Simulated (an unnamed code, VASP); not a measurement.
# One calculation of AlN, two programs

```
Al N
1.0
    -1.63784    2.83682    0.00000
     0.00000    0.00000    4.10063
     4.91352    2.83682    0.00000
Al N
4 4
Direct
  0.58449 0.75000 0.16959
  0.00000 0.75000 0.66667
  0.00000 0.25000 0.33333
  0.50000 0.25000 0.83333
  0.50000 0.25000 0.16667
  0.00000 0.25000 0.66667
  0.00000 0.75000 0.33333
  0.50000 0.75000 0.83333
```

Alike in both runs: task single point; functional LDA; k mesh 8 × 6 × 4; occupations gaussian, width 0.05 eV; no spin polarisation.

|  | VASP | unnamed code |
| --- | --- | --- |
| version | VASP 6.6.1 | unnamed code |
| potentials or method | VASP PAW LDA potentials, release 64 (Al, N), cutoff 520 eV | scalar-relativistic, plane waves, PAW |
| valence electrons in the cell | 32 | 32 |

```tsv
	VASP	unnamed code	unnamed code less VASP
gap on the k mesh at the Fermi level (eV)	3.55	3.54	-0.009
least direct gap on the mesh (eV)	3.55	3.54	-0.009
pressure (GPa)	4.5	3.7	-0.73
traceless stress, the component that is largest in VASP (GPa)	10.86	10.51	-0.347
rms of the force components (eV/Å)	1.768	1.734	-0.0338
```

LDA's correlation is that of Perdew and Zunger in VASP and of Perdew and Wang (1992) in the unnamed code. Atom by atom the forces differ by 0.035 eV/Å (rms over components).

Run times:

|  | VASP | unnamed code |
| --- | --- | --- |
| wall time | not given | 10 s |
| run on | 1 core | 2 threads |
| processor | Intel Xeon 6975P-C (Granite Rapids) | Arm Neoverse N1 |
| launch command | `mpirun -np 1 vasp_std > vasp.out` | `dft run input.yaml --threads 2 --pin off --max-ram 4096MiB --backend cpu --events-out ev --progress --plain --runs-dir out` |

Each run was timed once on a host shared with other jobs, which can slow it. A time includes anything else that the run computed. The unnamed code was a development build.
